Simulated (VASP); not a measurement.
Here is a VASP 6.6.1 calculation.

INCAR

```
PREC = Accurate
ENCUT = 500
EDIFF = 1E-6
ISMEAR = 0
SIGMA = 0.1
LREAL = F
LASPH = T
NELM = 120
ALGO = Normal
ISIF = 2
LWAVE = F
LCHARG = F
GGA = RE
IVDW = 13
NBANDS = 12
GGA_COMPAT = F
```

The input KPOINTS:

```
regular mesh
0
Gamma
  18 18 18
```

File POSCAR:

```
Au
1.0
    0.0000000000      2.0197023486      2.0197023486
    2.0197023486      0.0000000000      2.0197023486
    2.0197023486      2.0197023486      0.0000000000
Au
1
Direct
    0.0000000000      0.0000000000      0.0000000000
```

Potentials or basis: VASP PAW PBE potentials, release 64 (Au).

Run with:

```bash
$ cat potpaw_PBE.64/Au/POTCAR > POTCAR
$ mpirun -np 1 vasp_std > vasp.out
```

Q: What does it give for the dispersion energy per atom?

A: -1.156 eV.

Q: What does it give for the band gap on the k mesh?

A: Zero (an odd number of electrons rules out a gap without spin polarisation).

Q: Estimate the pressure.

A: 7.6 GPa.

Caveat: the cell stands under pressure; the dispersion term is far too large for a dense solid, which distorts pressure and volume; the PAW data sets were made with another functional, which shifts forces and pressure a little; spin-orbit coupling is left out, which moves the levels of the heavy elements.

Time and hardware: the revPBE+D4 single point behind this needed 37 s (wall time) on one MPI rank of AMD EPYC 7R13 (Zen 3). The host was shared with other jobs, which can slow a run.
